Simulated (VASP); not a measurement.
# Ni3N4 (Pm-3m) in VASP: notebook, part 2 of 2

VASP 6.6.1. Earlier steps stand in the parts before.

### 4 Relaxation of cell and atoms, PBE

INCAR

```
SYSTEM = Ni3N4
PREC = Accurate ; ENCUT = 600
EDIFF = 1E-6 ; ISMEAR = 0
SIGMA = 0.1 ; LREAL = .FALSE.
LASPH = .TRUE. ; NELM = 100
ALGO = Normal ; ISIF = 3
LWAVE = .FALSE. ; LCHARG = .FALSE.
GGA = PE ; IBRION = 2
NSW = 100 ; EDIFFG = -0.01
```

KPOINTS

```
regular mesh
0
G
  10 10 10
  0 0 0
```

POSCAR

```
Ni3N4
1.0
    3.9569093862      0.0000000000      0.0000000000
    0.0000000000      3.9569093862      0.0000000000
    0.0000000000      0.0000000000      3.9569093862
Ni N
3 4
Direct
    0.5000000000      0.5000000000      0.0000000000
    0.0000000000      0.5000000000      0.5000000000
    0.5000000000      0.0000000000      0.5000000000
    0.5000000000      0.5000000000      0.5000000000
    0.5000000000      0.0000000000      0.0000000000
    0.0000000000      0.5000000000      0.0000000000
    0.0000000000      0.0000000000      0.5000000000
```

Potentials or basis: VASP PAW PBE potentials, release 64 (Ni, N).

Command:

```bash
cat potpaw_PBE.64/Ni/POTCAR potpaw_PBE.64/N/POTCAR > POTCAR
mpirun -np 1 vasp_std > vasp.out
```

OUTCAR:

```text
SYSTEM = Ni3N4
   PREC = Accurate
   ENCUT = 600
   EDIFF = 1E-6
   ISMEAR = 0
   LREAL = .FALSE.
   LASPH = .TRUE.
   NELM = 100
   ISIF = 3
   GGA = PE
   IBRION = 2
   NSW = 100
   EDIFFG = -0.01

 ion  position               nearest neighbor table
   1  0.500  0.500  0.000-   4 1.98   5 1.98   6 1.98   4 1.98   5 1.98   6 1.98   3 2.80   3 2.80
                             3 2.80   2 2.80   3 2.80   2 2.80   2 2.80   2 2.80
   2  0.000  0.500  0.500-   4 1.98   6 1.98   7 1.98   6 1.98   7 1.98   4 1.98   3 2.80   3 2.80
                             1 2.80   1 2.80   3 2.80   1 2.80   1 2.80   3 2.80
   3  0.500  0.000  0.500-   4 1.98   5 1.98   7 1.98   5 1.98   4 1.98   7 1.98   2 2.80   1 2.80
                             2 2.80   1 2.80   1 2.80   2 2.80   1 2.80   2 2.80
   4  0.500  0.500  0.500-   1 1.98   2 1.98   3 1.98   1 1.98   3 1.98   2 1.98
   5  0.500  0.000  0.000-   1 1.98   3 1.98   3 1.98   1 1.98
   6  0.000  0.500  0.000-   1 1.98   2 1.98   2 1.98   1 1.98
   7  0.000  0.000  0.500-   2 1.98   3 1.98   2 1.98   3 1.98

  LATTYP: Found a simple cubic cell.
 ALAT       =     3.9569093862

  Lattice vectors:

 A1 = (   3.9569093862,   0.0000000000,   0.0000000000)
 A2 = (   0.0000000000,   3.9569093862,   0.0000000000)
 A3 = (   0.0000000000,   0.0000000000,   3.9569093862)

Analysis of symmetry for initial positions (statically):
[... 193 lines left out ...]
  Total        0.1814132      0.1814132      0.1814132     -0.0000000     -0.0000000      0.0000000
  in kB        4.6914948      4.6914948      4.6914948     -0.0000000     -0.0000000      0.0000000
  external PRESSURE =       4.6914948 kB  Pullay stress =       0.0000000 kB
[... 110 lines left out ...]
--------------------------------------- Ionic step        4  -------------------------------------------

 number of electron      49.9999992 magnetization

 Free energy of the ion-electron system (eV)
  ---------------------------------------------------
  ext. energy  EPLUGINS =         0.00000000
  ---------------------------------------------------
  free energy    TOTEN  =       -42.20541937 eV

  energy without entropy =      -42.17167169  energy(sigma->0) =      -42.18854553

 E-fermi :   7.4271     XC(G=0): -12.6534

 val. band max:        7.4072506156   @ k =   0.5000   0.2000   0.1000
 cond. band min:       7.4302927768   @ k =   0.5000   0.2000   0.2000
 fundamental gap:      0.0230421612
 Fermi energy:         7.4270678223

 k-point     1 :       0.0000    0.0000    0.0000
  band No.  band energies     occupation
      1      -9.7517      2.00000
      2      -7.0807      2.00000
      3      -6.3792      2.00000
      4      -6.3792      2.00000
      5       1.3677      2.00000
      6       1.3677      2.00000
[... 781 lines left out ...]
     29       8.0094      0.00000
     30       8.1351      0.00000

 [... further k-points ...]

------------------------ aborting loop because EDIFF is reached ----------------------------------------

  FORCE on cell =-STRESS in cart. coord.  units (eV):
  Direction    XX          YY          ZZ          XY          YZ          ZX
  --------------------------------------------------------------------------------------
  -------------------------------------------------------------------------------------
  Total       -0.0389328     -0.0389328     -0.0389328      0.0000000      0.0000000      0.0000000
  in kB       -1.0049013     -1.0049013     -1.0049013      0.0000000      0.0000000      0.0000000
  external PRESSURE =      -1.0049013 kB  Pullay stress =       0.0000000 kB
[... 22 lines left out ...]
  FREE ENERGIE OF THE ION-ELECTRON SYSTEM (eV)
  ---------------------------------------------------
  free  energy   TOTEN  =       -42.2054193729 eV

  energy  without entropy=      -42.1716716896  energy(sigma->0) =      -42.18854553

 reached required accuracy - stopping structural energy minimisation
```

OSZICAR:

```text
N       E                     dE             d eps       ncg     rms          rms(c)
DAV:   1     0.471948233244E+03    0.47195E+03   -0.26745E+04  3360   0.241E+03
DAV:   2     0.123698860057E+02   -0.45958E+03   -0.43414E+03  3648   0.490E+02
DAV:   3    -0.554707206736E+02   -0.67841E+02   -0.64421E+02  4078   0.197E+02
DAV:   4    -0.606057662770E+02   -0.51350E+01   -0.48535E+01  4422   0.489E+01
[... 35 lines left out ...]
DAV:   3    -0.422055076911E+02    0.15582E-01   -0.47677E-02  5090   0.328E+00    0.107E-01
DAV:   4    -0.422054459302E+02    0.61761E-04   -0.18425E-03  4034   0.307E-01    0.626E-02
DAV:   5    -0.422054253877E+02    0.20543E-04   -0.14168E-04  4740   0.146E-01    0.253E-02
DAV:   6    -0.422054200990E+02    0.52887E-05   -0.40409E-05  4070   0.418E-02    0.101E-02
DAV:   7    -0.422054193729E+02    0.72610E-06   -0.54303E-06  3668   0.217E-02
   4 F= -.42205419E+02 E0= -.42188546E+02  d E =-.322481E-02
```

CONTCAR:

```text
Ni3N4
   1.00000000000000
     3.9594434317095986   -0.0000000000000000    0.0000000000000000
    -0.0000000000000000    3.9594434317095986    0.0000000000000000
    -0.0000000000000000   -0.0000000000000000    3.9594434317095986
  Ni              N
     3     4
Direct
     0.5000000000000000    0.5000000000000000    0.0000000000000000
     0.0000000000000000    0.5000000000000000    0.5000000000000000
     0.5000000000000000    0.0000000000000000    0.5000000000000000
     0.5000000000000000    0.5000000000000000    0.5000000000000000
     0.5000000000000000    0.0000000000000000    0.0000000000000000
     0.0000000000000000    0.5000000000000000    0.0000000000000000
     0.0000000000000000    0.0000000000000000    0.5000000000000000

  0.00000000E+00  0.00000000E+00  0.00000000E+00
  0.00000000E+00  0.00000000E+00  0.00000000E+00
  0.00000000E+00  0.00000000E+00  0.00000000E+00
  0.00000000E+00  0.00000000E+00  0.00000000E+00
  0.00000000E+00  0.00000000E+00  0.00000000E+00
  0.00000000E+00  0.00000000E+00  0.00000000E+00
  0.00000000E+00  0.00000000E+00  0.00000000E+00
```

It took 2.2 min on 1 thread of Intel Xeon Platinum 8559C (Emerald Rapids), shared host; peak memory 0.24 GiB.

Results:

* Free energy: -42.2054 eV
* Relaxed volume: 8.87 Å³/atom
* Relaxed cell: a = 3.959 Å, b = 3.959 Å, c = 3.959 Å, α = 90.00°, β = 90.00°, γ = 90.00°
* Space group after relaxing (to 0.1 Å): Pm-3m (No. 221)
* Energy gained by relaxing: 0.5 meV/atom
* Ionic steps: 4
* Pressure after relaxing: -0.1 GPa
* Band gap on the k mesh: zero (bands 25 and 26 overlap by 1.92 eV)

Step by step:
| step | energy change (eV) | largest force (eV/Å) | pressure (GPa) | volume (Å³) |
| --- | --- | --- | --- | --- |
| 1 | 0.0000 | 0.0000 | 0.47 | 61.95 |
| 2 | -0.0030 | 0.0000 | -0.48 | 62.19 |
| 3 | -0.0031 | 0.0000 | -0.41 | 62.18 |
| 4 | -0.0032 | 0.0000 | -0.10 | 62.07 |

Final structure:
```
Ni N
1.0
     3.95944    0.00000    0.00000
     0.00000    3.95944    0.00000
     0.00000    0.00000    3.95944
Ni N
3 4
Direct
  0.50000 0.50000 0.00000
  0.00000 0.50000 0.50000
  0.50000 0.00000 0.50000
  0.50000 0.50000 0.50000
  0.50000 0.00000 0.00000
  0.00000 0.50000 0.00000
  0.00000 0.00000 0.50000
```

Caveat: the run has no spin polarisation. With open d or f shells a metallic result of PBE can be an artefact of self-interaction; +U or a hybrid may open a gap.
